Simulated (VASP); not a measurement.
# BH3 (Pm-3m) in VASP: further runs

BH3 is run at these levels: PBE; tasks: single point, relaxation of cell and atoms.

Everything below comes from runs of VASP 6.6.1. Logs are shortened: lines on timing, memory, paths and dates and some standing lists are left out, and cuts for length are marked.

### 1 The cell of the first run

The structure is cubic, space group Pm-3m (No. 221). Conventional cell: a = 3.181 Å, b = 3.181 Å, c = 3.181 Å, α = 90.00°, β = 90.00°, γ = 90.00°. Within 2.1 Å of B (site symmetry m-3m) lie 6 H at 1.59 Å. Within 2.1 Å of H (site symmetry 4/mmm) lie 2 B at 1.59 Å.

The cell was generated, and may not be a known phase.

### 2 Single point, PBE

Contents of INCAR:

```
PREC = Accurate
ENCUT = 500
EDIFF = 1E-6
ISMEAR = 0
SIGMA = 0.1
LREAL = False
LASPH = True
NELM = 120
ALGO = Normal
ISIF = 2
LWAVE = False
LCHARG = True
GGA = PE
LELF = True
LVHAR = True
NBANDS = 11
GGA_COMPAT = False
```

Contents of KPOINTS:

```
regular mesh
0
Gamma
  6 6 6
```

Contents of POSCAR:

```
BH3
1.0
    3.1813747000      0.0000000000      0.0000000000
    0.0000000000      3.1813747000      0.0000000000
    0.0000000000      0.0000000000      3.1813747000
B H
1 3
Direct
    0.5000000000      0.5000000000      0.5000000000
    0.0000000000      0.5000000000      0.5000000000
    0.5000000000      0.0000000000      0.5000000000
    0.5000000000      0.5000000000      0.0000000000
```

Potentials or basis: VASP PAW PBE potentials, release 64 (B, H).

On the command line:

```bash
$ cat potpaw_PBE.64/B/POTCAR potpaw_PBE.64/H/POTCAR > POTCAR
$ mpirun -np 1 vasp_std > vasp.out
```

OUTCAR:

```text
PREC = Accurate
   ENCUT = 500
   EDIFF = 1E-6
   ISMEAR = 0
   LREAL = False
   LASPH = True
   NELM = 120
   ISIF = 2
   GGA = PE

 ion  position               nearest neighbor table
   1  0.500  0.500  0.500-
   2  0.000  0.500  0.500-
   3  0.500  0.000  0.500-
   4  0.500  0.500  0.000-

  LATTYP: Found a simple cubic cell.
 ALAT       =     3.1813747000

  Lattice vectors:

 A1 = (   3.1813747000,   0.0000000000,   0.0000000000)
 A2 = (   0.0000000000,   3.1813747000,   0.0000000000)
 A3 = (   0.0000000000,   0.0000000000,   3.1813747000)

Analysis of symmetry for initial positions (statically):
=====================================================================
 Subroutine PRICEL returns:
 Original cell was already a primitive cell.

 Routine SETGRP: Setting up the symmetry group for a
 simple cubic supercell.

 Subroutine GETGRP returns: Found 48 space group operations
 (whereof 48 operations were pure point group operations)
 out of a pool of 48 trial point group operations.

The static configuration has the point symmetry O_h .

Analysis of symmetry for dynamics (positions and initial velocities):
=====================================================================
 Subroutine PRICEL returns:
 Original cell was already a primitive cell.

 Routine SETGRP: Setting up the symmetry group for a
 simple cubic supercell.

 Subroutine GETGRP returns: Found 48 space group operations
 (whereof 48 operations were pure point group operations)
 out of a pool of 48 trial point group operations.

The dynamic configuration has the point symmetry O_h .

 Subroutine INISYM returns: Found 48 space group operations
 (whereof 48 operations are pure point group operations),
 and found     1 'primitive' translations

----------------------------------------------------------------------------------------

                                     Primitive cell

  volume of cell :      32.1992

  direct lattice vectors                    reciprocal lattice vectors
     3.181374700  0.000000000  0.000000000     0.314329526  0.000000000  0.000000000
     0.000000000  3.181374700  0.000000000     0.000000000  0.314329526  0.000000000
     0.000000000  0.000000000  3.181374700     0.000000000  0.000000000  0.314329526

  length of vectors
     3.181374700  3.181374700  3.181374700     0.314329526  0.314329526  0.314329526

  position of ions in fractional coordinates (direct lattice)
     0.500000000  0.500000000  0.500000000
     0.000000000  0.500000000  0.500000000
     0.500000000  0.000000000  0.500000000
     0.500000000  0.500000000  0.000000000

  ion indices of the primitive-cell ions
   primitive index   ion index
                 1           1
                 2           2
                 3           3
                 4           4

----------------------------------------------------------------------------------------

 KPOINTS: regular mesh

Automatic generation of k-mesh.
 Grid dimensions read from file:
 generate k-points for:    6    6    6

 Generating k-lattice:

  Cartesian coordinates                     Fractional coordinates (reciprocal lattice)
     0.052388254  0.000000000  0.000000000     0.166666667  0.000000000  0.000000000
     0.000000000  0.052388254  0.000000000     0.000000000  0.166666667  0.000000000
     0.000000000  0.000000000  0.052388254     0.000000000  0.000000000  0.166666667

  Length of vectors
     0.052388254  0.052388254  0.052388254

  Shift w.r.t. Gamma in fractional coordinates (k-lattice)
     0.000000000  0.000000000  0.000000000

 Subroutine IBZKPT returns following result:
 ===========================================

 Found     20 irreducible k-points:

 Following reciprocal coordinates:
            Coordinates               Weight
  0.000000  0.000000  0.000000      1.000000
  0.166667  0.000000  0.000000      6.000000
  0.333333  0.000000  0.000000      6.000000
  0.500000  0.000000  0.000000      3.000000
  0.166667  0.166667  0.000000     12.000000
  0.333333  0.166667  0.000000     24.000000
[... 12 lines left out ...]
  0.500000  0.500000  0.333333      6.000000
  0.500000  0.500000  0.500000      1.000000
   k-points           NKPTS =     20   k-points in BZ     NKDIM =     20   number of bands    NBANDS=     11
   number of dos      NEDOS =    301   number of ions     NIONS =      4
   total plane-waves  NPLWV =  13824
   dimension x,y,z NGX =    24 NGY =   24 NGZ =   24
   dimension x,y,z NGXF=    48 NGYF=   48 NGZF=   48
   ions per type =               1   3
   NGX,Y,Z   is equivalent  to a cutoff of  12.54, 12.54, 12.54 a.u.
   NGXF,Y,Z  is equivalent  to a cutoff of  25.08, 25.08, 25.08 a.u.
 SYSTEM =  unknown system
   PREC   = accura    normal or accurate (medium, high low for compatibility)
   ISTART =      0    job   : 0-new  1-cont  2-samecut
   ICHARG =      2    charge: 1-file 2-atom 10-const
   ISPIN  =      1    spin polarized calculation?
   LNONCOLLINEAR =      F non collinear calculations
   LSORBIT =      F    spin-orbit coupling
   LASPH  =      T    aspherical Exc in radial PAW
   ENCUT  =  500.0 eV  36.75 Ry    6.06 a.u.   5.80  5.80  5.80*2*pi/ulx,y,z
   NELM   =    120;   NELMIN=  2; NELMDL= -5     # of ELM steps
   EDIFF  = 0.1E-05   stopping-criterion for ELM
   LREAL  =      F    real-space projection
   EDIFFG = 0.1E-04   stopping-criterion for IOM
   NSW    =      0    number of steps for IOM
   IBRION =     -1    ionic relax: 0-MD 1-quasi-New 2-CG
   NFREE  =      0    steps in history (QN), initial steepest desc. (CG)
   ISIF   =      2    stress and relaxation
   ISYM   =      2    0-nonsym 1-usesym 2-fastsym
   POTIM  = 0.5000    time-step for ionic-motion
   TEBEG  =    0.0;   TEEND  =   0.0 temperature during run
   PSTRESS=    0.0 pullay stress
   NELECT =       6.0000    total number of electrons
   NUPDOWN=      -1.0000    fix difference up-down
   EMIN   =  10.00;   EMAX   =-10.00  energy-range for DOS
   EFERMI =   0.00;   METHOD = LEGACY
   ISMEAR =     0;   SIGMA  =   0.10  broadening in eV -4-tet -1-fermi 0-gaus
   EFERMI_NEDOS =   21; number of points for ismear=-14 and -15
   IALGO  =     38    algorithm
   IMIX   =      4    mixing-type and parameters
     AMIX     =   0.40;   BMIX     =  1.00
     AMIX_MAG =   1.60;   BMIX_MAG =  1.00
  volume/ion in A,a.u.               =       8.05        54.32
  Fermi-wavevector in a.u.,A,eV,Ry     =   0.935069  1.767025 11.896314  0.874354
  Thomas-Fermi vector in A             =   2.061939
   LORBIT       =      0    0 simple, 1 ext, 2 COOP (PROOUT), +10 PAW based schemes
   GGA     = PE    functional components
   LHFCALC =     F    Hartree Fock is set to
   AEXX    =    0.0000 exact exchange contribution
   IVDW    =     0    specifies the selected vdW correction
   LEPSILON=     F    determine dielectric tensor
   LRPA    =     F    only Hartree local field effects (RPA)
 non-spin polarized calculation
 Gauss-broadening in eV      SIGMA  =   0.10
  energy-cutoff  :      500.00
  volume of cell :       32.20
 maximum number of plane-waves:       840
 NGX is ok and might be reduce to    24
   NGX = 11   NGY = 11   NGZ = 11

 number of electron       5.9999997 magnetization

 Free energy of the ion-electron system (eV)
  ---------------------------------------------------
  ext. energy  EPLUGINS =         0.00000000
  ---------------------------------------------------
  free energy    TOTEN  =       -14.28772595 eV

  energy without entropy =      -14.28238070  energy(sigma->0) =      -14.28505333

 E-fermi :  -1.4619     XC(G=0):  -8.0499

 val. band max:       -1.5016348660   @ k =   0.5000   0.1667   0.0000
 cond. band min:      -1.4172426166   @ k =   0.3333   0.3333   0.3333
 fundamental gap:      0.0843922495
 Fermi energy:        -1.4618823557

 k-point     1 :       0.0000    0.0000    0.0000
  band No.  band energies     occupation
      1     -11.3526      2.00000
      2       0.3326      0.00000
      3       0.3326      0.00000
      4       1.5895      0.00000
      5       1.5895      0.00000
      6       1.5895      0.00000
      7       7.7277      0.00000
      8      16.9080      0.00000
      9      17.6349      0.00000
     10      17.6349      0.00000
     11      17.6349      0.00000

 k-point     2 :       0.1667    0.0000    0.0000
  band No.  band energies     occupation
      1     -11.0500      2.00000
      2      -2.3990      2.00000
      3       0.4437      0.00000
      4       1.7415      0.00000
      5       1.7415      0.00000
      6       4.2724      0.00000
      7       8.5026      0.00000
      8      14.3709      0.00000
      9      16.3308      0.00000
     10      16.3308      0.00000
     11      18.1410      0.00000

 k-point     3 :       0.3333    0.0000    0.0000
  band No.  band energies     occupation
      1     -10.2221      2.00000
      2      -5.1019      2.00000
      3       0.6800      0.00000
      4       2.0753      0.00000
      5       2.0753      0.00000
      6       6.5471      0.00000
      7      10.0924      0.00000
      8      12.6430      0.00000
      9      14.2624      0.00000
     10      14.2624      0.00000
     11      15.6956      0.00000
[... 211 lines left out ...]
 k-point    19 :       0.5000    0.5000    0.3333
  band No.  band energies     occupation
      1      -6.1293      2.00000
      2      -5.2180      2.00000
      3      -5.2180      2.00000
      4      -2.1978      2.00000
      5       5.9892      0.00000
      6       7.7321      0.00000
      7       7.7321      0.00000
      8      12.2028      0.00000
      9      12.2807      0.00000
     10      14.2544      0.00000
     11      14.2544      0.00000

 k-point    20 :       0.5000    0.5000    0.5000
  band No.  band energies     occupation
      1      -5.0431      2.00000
      2      -5.0431      2.00000
      3      -5.0431      2.00000
      4      -3.9014      2.00000
      5       6.8073      0.00000
      6       6.8073      0.00000
      7       6.8073      0.00000
      8      10.6471      0.00000
      9      14.3163      0.00000
     10      14.3163      0.00000
     11      14.3163      0.00000

------------------------ aborting loop because EDIFF is reached ----------------------------------------

  FORCE on cell =-STRESS in cart. coord.  units (eV):
  Direction    XX          YY          ZZ          XY          YZ          ZX
  --------------------------------------------------------------------------------------
  -------------------------------------------------------------------------------------
  Total       -4.2503451     -4.2503451     -4.2503451      0.0000000      0.0000000     -0.0000000
  in kB     -211.4902279   -211.4902279   -211.4902279      0.0000000      0.0000000     -0.0000000
  external PRESSURE =    -211.4902279 kB  Pullay stress =       0.0000000 kB

 VOLUME and BASIS-vectors are now :
 -----------------------------------------------------------------------------
  energy-cutoff  :      500.00
  volume of cell :       32.20
      direct lattice vectors                 reciprocal lattice vectors
     3.181374700  0.000000000  0.000000000     0.314329526  0.000000000  0.000000000
     0.000000000  3.181374700  0.000000000     0.000000000  0.314329526  0.000000000
     0.000000000  0.000000000  3.181374700     0.000000000  0.000000000  0.314329526

 POSITION                                       TOTAL-FORCE (eV/Angst)
 -----------------------------------------------------------------------------------
      1.59069      1.59069      1.59069         0.000000      0.000000      0.000000
      0.00000      1.59069      1.59069         0.000000      0.000000      0.000000
      1.59069      0.00000      1.59069         0.000000      0.000000      0.000000
      1.59069      1.59069      0.00000         0.000000      0.000000      0.000000
 -----------------------------------------------------------------------------------
    total drift:                                0.000000     -0.000000     -0.000000

  FREE ENERGIE OF THE ION-ELECTRON SYSTEM (eV)
  ---------------------------------------------------
  free  energy   TOTEN  =       -14.2877259548 eV

  energy  without entropy=      -14.2823806991  energy(sigma->0) =      -14.28505333
```

It took 3.6 s on 1 thread of Intel Xeon 8481C, shared host; peak memory 0.13 GiB.

What came out:

```yaml
Free_energy: -14.2877 eV
Pressure: -21.1 GPa
Band_gap_on_the_k_mesh: zero (bands 3 and 4 overlap by 4.71 eV)
```

Caveat: the cell stands under tension.

### 3 Single point, PBE

This run uses another cell than the first one, of 5.54 Å³/atom.

Contents of INCAR:

```
ALGO = Normal
EDIFF = 1E-6
ENCUT = 500
GGA = PE
GGA_COMPAT = False
ISIF = 2
ISMEAR = 0
LASPH = True
LCHARG = False
LREAL = False
LWAVE = False
NBANDS = 11
NELM = 120
PREC = Accurate
SIGMA = 0.1
```

Contents of KPOINTS:

```
k-points
0
Gamma
  16 16 16
```

Contents of POSCAR:

```
BH3
1.0
    2.8079857503      0.0000000000      0.0000000000
    0.0000000000      2.8079857503      0.0000000000
    0.0000000000      0.0000000000      2.8079857503
B H
1 3
Direct
    0.5000000000      0.5000000000      0.5000000000
    0.0000000000      0.5000000000      0.5000000000
    0.5000000000      0.0000000000      0.5000000000
    0.5000000000      0.5000000000      0.0000000000
```

Potentials or basis: VASP PAW PBE potentials, release 64 (B, H).

On the command line:

```bash
$ cat potpaw_PBE.64/B/POTCAR potpaw_PBE.64/H/POTCAR > POTCAR
$ mpirun -np 1 vasp_std > vasp.out
```

Run time: 17 s. Hardware: 1 thread of Intel Xeon (Emerald Rapids), shared host; peak memory 0.14 GiB.

It converged, with:

* Free energy: -15.0940 eV
* Pressure: -0.3 GPa
* Band gap on the k mesh: zero (bands 3 and 4 overlap by 4.44 eV)

Levels at points of the mesh, in eV from the Fermi level:
| k point | band 1 | band 2 | band 3 | band 4 | band 5 | band 6 | band 7 | band 8 |
| --- | --- | --- | --- | --- | --- | --- | --- | --- |
| (0.00, 0.00, 0.00) | -13.77 | 1.19 | 1.19 | 2.42 | 2.42 | 2.42 | 10.75 | 22.19 |
| (0.50, 0.00, 0.00) | -11.08 | -8.17 | 1.99 | 3.51 | 3.51 | 11.01 | 12.48 | 15.98 |
| (0.50, 0.50, 0.00) | -7.87 | -6.94 | -6.94 | 4.44 | 4.49 | 9.33 | 16.09 | 16.09 |
| (0.50, 0.50, 0.50) | -5.92 | -5.92 | -5.92 | -2.45 | 7.38 | 7.38 | 7.38 | 11.89 |

[end of part 1 of 2]

The gap in the log of VASP goes by the Fermi energy; the results here count the filled bands.